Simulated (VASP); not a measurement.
A run of VASP 6.6.1 is set up as follows.

File INCAR:

```
  ALGO = Normal
  DIPOL = 0.5 0.5 0.500
  EDIFF = 1E-6
  ENCUT = 400
  GGA = PE
  GGA_COMPAT = F
  IDIPOL = 3
  ISIF = 2
  ISMEAR = 0
  IVDW = 12
  LASPH = T
  LCHARG = F
  LDIPOL = T
  LREAL = F
  LWAVE = F
  NBANDS = 20
  NELM = 120
  NELMDL = -8
  PREC = Accurate
  SIGMA = 0.02
```

KPOINTS

```
k-points
0
Gamma
  9 9 1
```

Contents of POSCAR:

```
MoSe2
1.0
    3.2380000000      0.0000000000      0.0000000000
   -1.6190000000      2.8041902575      0.0000000000
    0.0000000000      0.0000000000     32.6832869434
Se Mo
2 1
Direct
    0.3333333333      0.6666666667      0.4514010548
    0.3333333333      0.6666666667      0.5485761035
    0.0000000000      0.0000000000      0.4999876968
```

Potentials or basis: VASP PAW PBE potentials, release 64 (Se, Mo_sv).

Run with:

```console
$ cat potpaw_PBE.64/Se/POTCAR potpaw_PBE.64/Mo_sv/POTCAR > POTCAR
$ mpirun -np 1 vasp_std > vasp.out
```

(1) Predict the band gap on the k mesh.

(2) Predict the largest force.

(3) What does it give for the dispersion energy per atom?

## Answers

(1) 1.55 eV.

(2) 2.017 eV/Å.

(3) -0.364 eV.

Timing: the PBE+D3(BJ) single point behind this (3 atoms in its input) took 60 s of wall time on one MPI rank of AMD EPYC 9R45 (Zen 5). The host was shared with other jobs, which can slow a run.
